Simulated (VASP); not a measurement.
# SnTe (Fm-3m) in VASP: a series of runs, part 2 of 3

VASP 6.6.1.

## Step 3: Relaxation of cell and atoms, PBEsol, target pressure 10 GPa, at which the enthalpy is minimised

This run uses another cell than the first one, of 31.08 Å³/atom.

INCAR reads:

```
SYSTEM = SnTe
ALGO     = Normal         ! electronic algorithm
EDIFF    = 1E-7           ! SCF threshold, eV
EDIFFG   = -0.002         ! ionic threshold
ENCUT    = 500            ! plane-wave cutoff, eV
GGA      = PS             ! functional
GGA_COMPAT= .FALSE.      
IBRION   = 2              ! ionic algorithm
ISIF     = 3              ! what is computed and relaxed
ISMEAR   = 0              ! smearing method
LASPH    = .TRUE.         ! aspherical terms in the spheres
LCHARG   = .FALSE.        ! write CHGCAR
LREAL    = .FALSE.        ! projectors in reciprocal space
LWAVE    = .FALSE.        ! write WAVECAR
NELM     = 120            ! most SCF steps
NELMIN   = 4            
NSW      = 100            ! ionic steps
PREC     = Accurate       ! precision mode
PSTRESS  = 100.0        
SIGMA    = 0.01           ! smearing width, eV
```

KPOINTS reads:

```
k-points
0
G
  10 10 10
  0 0 0
```

POSCAR reads:

```
SnTe
1.0
    3.1442354006      3.1442354006      0.0000000000
   -3.1442354006      3.1442354006      0.0000000000
    0.0000000000      3.1442354006      3.1442354006
Sn Te
1 1
Direct
    0.0000000000      0.0000000000      0.0000000000
    0.5000000000      0.5000000000      0.0000000000
```

Potentials or basis: VASP PAW PBE potentials, release 64 (Sn_d, Te).

Command:

```bash
> cat potpaw_PBE.64/Sn_d/POTCAR potpaw_PBE.64/Te/POTCAR > POTCAR
> mpirun -np 1 vasp_std > vasp.out
```

OUTCAR:

```text
SYSTEM = SnTe
   EDIFF = 1E-7
   EDIFFG = -0.002
   ENCUT = 500
   GGA = PS
   IBRION = 2
   ISIF = 3
   ISMEAR = 0
   LASPH = .TRUE.
   LREAL = .FALSE.
   NELM = 120
   NELMIN = 4
   NSW = 100
   PREC = Accurate
   PSTRESS = 100.0

 ion  position               nearest neighbor table
   1  0.000  0.000  0.000-   2 3.14   2 3.14   2 3.14   2 3.14   2 3.14   2 3.14
   2  0.500  0.500  0.000-   1 3.14   1 3.14   1 3.14   1 3.14   1 3.14   1 3.14

  LATTYP: Found a face centered cubic cell.
 ALAT       =     6.2884708012

  Lattice vectors:

 A1 = (   0.0000000000,   3.1442354006,   3.1442354006)
 A2 = (   3.1442354006,   0.0000000000,   3.1442354006)
 A3 = (   3.1442354006,   3.1442354006,   0.0000000000)

Analysis of symmetry for initial positions (statically):
=====================================================================
 Subroutine PRICEL returns:
 Original cell was already a primitive cell.

 Routine SETGRP: Setting up the symmetry group for a
 face centered cubic supercell.

 Subroutine GETGRP returns: Found 48 space group operations
 (whereof 48 operations were pure point group operations)
 out of a pool of 48 trial point group operations.

The static configuration has the point symmetry O_h .

Analysis of symmetry for dynamics (positions and initial velocities):
=====================================================================
 Subroutine PRICEL returns:
 Original cell was already a primitive cell.

 Routine SETGRP: Setting up the symmetry group for a
 face centered cubic supercell.

 Subroutine GETGRP returns: Found 48 space group operations
 (whereof 48 operations were pure point group operations)
 out of a pool of 48 trial point group operations.

The dynamic configuration has the point symmetry O_h .

 Subroutine INISYM returns: Found 48 space group operations
 (whereof 48 operations are pure point group operations),
 and found     1 'primitive' translations

----------------------------------------------------------------------------------------

                                     Primitive cell

  volume of cell :      62.1692

  direct lattice vectors                    reciprocal lattice vectors
     3.144235401  3.144235401  0.000000000     0.159021172  0.159021172 -0.159021172
    -3.144235401  3.144235401  0.000000000    -0.159021172  0.159021172 -0.159021172
     0.000000000  3.144235401  3.144235401     0.000000000  0.000000000  0.318042345

  length of vectors
     4.446620347  4.446620347  4.446620347     0.275432750  0.275432750  0.318042345

  position of ions in fractional coordinates (direct lattice)
     0.000000000  0.000000000  0.000000000
     0.500000000  0.500000000  0.000000000

  ion indices of the primitive-cell ions
   primitive index   ion index
                 1           1
                 2           2

----------------------------------------------------------------------------------------

 KPOINTS: k-points

Automatic generation of k-mesh.
 Grid dimensions read from file:
 generate k-points for:   10   10   10

 Generating k-lattice:

  Cartesian coordinates                     Fractional coordinates (reciprocal lattice)
     0.015902117  0.015902117 -0.015902117     0.100000000  0.000000000  0.000000000
    -0.015902117  0.015902117 -0.015902117     0.000000000  0.100000000  0.000000000
     0.000000000  0.000000000  0.031804234     0.000000000  0.000000000  0.100000000

  Length of vectors
     0.027543275  0.027543275  0.031804234

  Shift w.r.t. Gamma in fractional coordinates (k-lattice)
     0.000000000  0.000000000  0.000000000

 Subroutine IBZKPT returns following result:
 ===========================================

 Found     47 irreducible k-points:

 Following reciprocal coordinates:
            Coordinates               Weight
  0.000000  0.000000  0.000000      1.000000
  0.100000  0.000000  0.000000      8.000000
  0.200000  0.000000  0.000000      8.000000
  0.300000  0.000000  0.000000      8.000000
  0.400000  0.000000  0.000000      8.000000
  0.500000  0.000000  0.000000      4.000000
[... 16 lines left out ...]
  0.300000  0.300000  0.000000     12.000000
  0.400000  0.300000  0.000000     24.000000
 [... further k-points ...]
   k-points           NKPTS =     47   k-points in BZ     NKDIM =     47   number of bands    NBANDS=     14
   number of dos      NEDOS =    301   number of ions     NIONS =      2
   total plane-waves  NPLWV =  32768
   dimension x,y,z NGX =    32 NGY =   32 NGZ =   32
   dimension x,y,z NGXF=    64 NGYF=   64 NGZF=   64
   ions per type =               1   1
   NGX,Y,Z   is equivalent  to a cutoff of  11.96, 11.96, 11.96 a.u.
   NGXF,Y,Z  is equivalent  to a cutoff of  23.93, 23.93, 23.93 a.u.
 SYSTEM =  SnTe
   PREC   = accura    normal or accurate (medium, high low for compatibility)
   ISTART =      0    job   : 0-new  1-cont  2-samecut
   ICHARG =      2    charge: 1-file 2-atom 10-const
   ISPIN  =      1    spin polarized calculation?
   LNONCOLLINEAR =      F non collinear calculations
   LSORBIT =      F    spin-orbit coupling
   LASPH  =      T    aspherical Exc in radial PAW
   ENCUT  =  500.0 eV  36.75 Ry    6.06 a.u.   8.11  8.11  8.11*2*pi/ulx,y,z
   NELM   =    120;   NELMIN=  4; NELMDL= -5     # of ELM steps
   EDIFF  = 0.1E-06   stopping-criterion for ELM
   LREAL  =      F    real-space projection
   EDIFFG = -.2E-02   stopping-criterion for IOM
   NSW    =    100    number of steps for IOM
   IBRION =      2    ionic relax: 0-MD 1-quasi-New 2-CG
   NFREE  =      1    steps in history (QN), initial steepest desc. (CG)
   ISIF   =      3    stress and relaxation
   ISYM   =      2    0-nonsym 1-usesym 2-fastsym
   POTIM  = 0.5000    time-step for ionic-motion
   TEBEG  =    0.0;   TEEND  =   0.0 temperature during run
   PSTRESS=  100.0 pullay stress
   NELECT =      20.0000    total number of electrons
   NUPDOWN=      -1.0000    fix difference up-down
   EMIN   =  10.00;   EMAX   =-10.00  energy-range for DOS
   EFERMI =   0.00;   METHOD = LEGACY
   ISMEAR =     0;   SIGMA  =   0.01  broadening in eV -4-tet -1-fermi 0-gaus
   EFERMI_NEDOS =   21; number of points for ismear=-14 and -15
   IALGO  =     38    algorithm
   IMIX   =      4    mixing-type and parameters
     AMIX     =   0.40;   BMIX     =  1.00
     AMIX_MAG =   1.60;   BMIX_MAG =  1.00
  volume/ion in A,a.u.               =      31.08       209.77
  Fermi-wavevector in a.u.,A,eV,Ry     =   1.121742  2.119786 17.120291  1.258306
  Thomas-Fermi vector in A             =   2.258398
   LORBIT       =      0    0 simple, 1 ext, 2 COOP (PROOUT), +10 PAW based schemes
   GGA     = PS    functional components
   LHFCALC =     F    Hartree Fock is set to
   AEXX    =    0.0000 exact exchange contribution
   IVDW    =     0    specifies the selected vdW correction
   LEPSILON=     F    determine dielectric tensor
   LRPA    =     F    only Hartree local field effects (RPA)
 conjugate gradient relaxation of ions
 non-spin polarized calculation
 Gauss-broadening in eV      SIGMA  =   0.01
  energy-cutoff  :      500.00
  volume of cell :       62.17
 maximum number of plane-waves:      1596
   NGX = 17   NGY = 17   NGZ = 17

--------------------------------------- Ionic step        1  -------------------------------------------

 number of electron      20.0000012 magnetization

 Free energy of the ion-electron system (eV)
  ---------------------------------------------------
  ext. energy  EPLUGINS =         0.00000000
  ---------------------------------------------------
  free energy    TOTEN  =        -8.33894625 eV

  energy without entropy =       -8.33894625  energy(sigma->0) =       -8.33894625

 E-fermi :   6.8744     XC(G=0):  -9.6811

 val. band max:        6.8285356089   @ k =   0.5000   0.0000   0.0000
 cond. band min:       6.9893020998   @ k =   0.5000   0.0000   0.0000
 fundamental gap:      0.1607664909
 Fermi energy:         6.8744382445

 k-point     1 :       0.0000    0.0000    0.0000
  band No.  band energies     occupation
      1     -14.9019      2.00000
      2     -14.9019      2.00000
      3     -14.8946      2.00000
      4     -14.8946      2.00000
      5     -14.8946      2.00000
      6      -5.9836      2.00000
      7       2.1966      2.00000
      8       4.7341      2.00000
      9       4.7341      2.00000
     10       4.7341      2.00000
     11      10.2291      0.00000
     12      10.2291      0.00000
[... 1035 lines left out ...]
  enthalpy is  TOTEN    =        -4.7644210158 eV   P V=        3.3466773908

--------------------------------------- Ionic step        7  -------------------------------------------

 number of electron      20.0000008 magnetization

 Free energy of the ion-electron system (eV)
  ---------------------------------------------------
  ext. energy  EPLUGINS =         0.00000000
  ---------------------------------------------------
  free energy    TOTEN  =        -8.10244972 eV

  energy without entropy =       -8.10244972  energy(sigma->0) =       -8.10244972

 E-fermi :   8.8891     XC(G=0): -10.3657

 val. band max:        8.8184269127   @ k =   0.3000   0.1000   0.0000
 cond. band min:       8.9908248362   @ k =   0.5000   0.0000   0.0000
 fundamental gap:      0.1723979235
 Fermi energy:         8.8890611941

 k-point     1 :       0.0000    0.0000    0.0000
  band No.  band energies     occupation
      1     -12.9908      2.00000
      2     -12.9908      2.00000
      3     -12.9725      2.00000
      4     -12.9725      2.00000
      5     -12.9725      2.00000
      6      -5.1815      2.00000
      7       4.9290      2.00000
      8       6.3448      2.00000
      9       6.3448      2.00000
     10       6.3448      2.00000
     11      12.5795      0.00000
     12      12.5795      0.00000
[... 422 lines left out ...]
  FREE ENERGIE OF THE ION-ELECTRON SYSTEM (eV)
  ---------------------------------------------------
  free  energy   TOTEN  =        -8.1024497160 eV

  energy  without entropy=       -8.1024497160  energy(sigma->0) =       -8.10244972

  enthalpy is  TOTEN    =        -4.7645202871 eV   P V=        3.3379294289

 reached required accuracy - stopping structural energy minimisation
```

It used 130 s of CPU time on 1 thread of Intel(R) Xeon(R) Processor (Emerald Rapids) (shared host).

What came out:

```
Free energy                                                : -8.1024 eV
Relaxed volume                                             : 26.74 Å³/atom
Relaxed cell                                               : a = 4.229 Å, b = 4.229 Å, c = 4.229 Å, α = 60.00°, β = 60.00°, γ = 90.00°
Space group after relaxing (to 0.1 Å)                      : Fm-3m (No. 225)
Energy change on relaxing (the run minimises the enthalpy) : +118.2 meV/atom
Ionic steps                                                : 7
Pressure after relaxing                                    : 10.0 GPa
Band gap on the k mesh                                     : 0.17 eV (least direct gap 0.23 eV)
```

Step by step:
```csv
step,energy change (eV),largest force (eV/Å),pressure (GPa),volume (Å³)
1,0.0000,0.0000,0.00,62.17
2,1.0161,0.0000,26.43,46.30
3,0.2233,0.0000,9.65,53.69
4,0.2347,0.0000,9.96,53.51
5,0.2450,0.0000,10.24,53.34
6,0.2278,0.0000,9.77,53.62
7,0.2365,0.0000,10.01,53.48
```

Final structure:
```
Sn Te
1.0
     2.99033    2.99033    0.00000
    -2.99033    2.99033    0.00000
     0.00000    2.99033    2.99033
Sn Te
1 1
Direct
  0.00000 0.00000 0.00000
  0.50000 0.50000 0.00000
```

Levels at points of the mesh, in eV from the valence-band top:
| k point | band 7 | band 8 | band 9 | band 10 | band 11 | band 12 | band 13 | band 14 |
| --- | --- | --- | --- | --- | --- | --- | --- | --- |
| (0.00, 0.00, 0.00) | -3.89 | -2.47 | -2.47 | -2.47 | 3.76 | 3.76 | 3.76 | 4.53 |
| (0.50, 0.00, 0.00) | -9.22 | -2.08 | -2.08 | -0.05 | 0.17 | 0.17 | 0.60 | 8.25 |
| (0.50, 0.50, 0.00) | -6.70 | -6.54 | -4.46 | -4.46 | 1.55 | 5.83 | 5.83 | 7.73 |

Caveat: the cell is relaxed towards a set pressure, so the run minimises the enthalpy, not the energy; semilocal functionals underestimate gaps, and a narrow one can read as zero; the PAW data sets were made with another functional, which shifts forces and pressure a little; spin-orbit coupling is left out, which moves the levels of the heavy elements.

[end of part 2 of 3]
